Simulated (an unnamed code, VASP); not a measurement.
## Two plane-wave programs on AlN

```
Al N
1.0
     3.12108    0.00000    0.00000
    -1.56054    2.70294    0.00000
     0.00000    0.00000   17.50000
Al N
2 2
Direct
  0.33333 0.66667 0.25714
  0.88889 0.11111 0.52571
  0.66667 0.33333 0.25714
  0.55556 0.44444 0.52571
```

Alike in both runs: task single point; functional PBE; dispersion D3(BJ); k mesh 9 × 9 × 1; occupations gaussian, width 0.05 eV; no spin polarisation.

|  | VASP | unnamed code |
| --- | --- | --- |
| version | VASP 6.6.1 | unnamed code |
| potentials or method | VASP PAW PBE potentials, release 64 (Al, N), cutoff 520 eV | scalar-relativistic, plane waves, PAW |
| valence electrons in the cell | 16 | 16 |

|  | VASP | unnamed code | unnamed code less VASP |
| --- | --- | --- | --- |
| gap on the k mesh at the Fermi level (eV) | 2.52 | 2.52 | -0.001 |
| least direct gap on the mesh (eV) | 3.27 | 3.27 | -0.003 |
| rms of the force components (eV/Å) | 0.023 | 0.023 | +0.0001 |

Cost of the runs:

|  | VASP | unnamed code |
| --- | --- | --- |
| wall time | not given | 6.3 s |
| run on | 1 core | 1 thread |
| processor | Intel Xeon 6975P-C (Granite Rapids) | Intel Xeon Platinum 8259CL (Skylake/Cascade Lake) |
| launch command | `mpirun -np 1 vasp_std > vasp.out` | `dft run input.yaml --threads 1 --pin off --max-ram 3072MiB --backend cpu --events-out ev --progress --plain --runs-dir out` |

Each run was timed once on a host shared with other jobs, which can slow it. A time includes anything else that the run computed. The unnamed code was a development build. These times show the scale of the cost.
